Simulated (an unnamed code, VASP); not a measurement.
## Co in VASP and in the unnamed code

```
Co
1.0
     2.22460    0.00000    0.00000
     0.00000    2.22460    0.00000
     0.00000    0.00000    2.22460
Co
1
Direct
  0.00000 0.00000 0.00000
```

Alike in both runs: task single point; functional LDA; k mesh 16 × 16 × 16; occupations fermi-dirac, width 0.05 eV; collinear spin.

```csv
,VASP,unnamed code
version,VASP 6.6.1,unnamed code
potentials or method,"VASP PAW LDA potentials, release 64 (Co_sv)","plane waves (420 eV) with PAW, scalar-relativistic"
plane-wave cutoff (eV),690,420
valence electrons in the cell,17,17
```

```tsv
	VASP	unnamed code	unnamed code less VASP
pressure (GPa)	7.4	9.0	+1.64
net moment per atom (μB)	1.44	1.49	+0.052
size of the moment on the site where the two differ most (μB)	1.42	1.48	+0.056
```

The unnamed code warns that its potentials were made for another functional, while VASP's fit it. LDA's correlation is that of Perdew and Zunger in VASP and of Perdew and Wang (1992) in the unnamed code. Site moments also hang on the region over which each program counts them.

Cost of the runs:

- unnamed code: 2.3 s of wall time on 2 threads of an Arm Neoverse V2.

Each time is that of a single run on a host shared with other jobs, which can slow it. A run may also have computed things that aren't shown. The unnamed code was a development build.
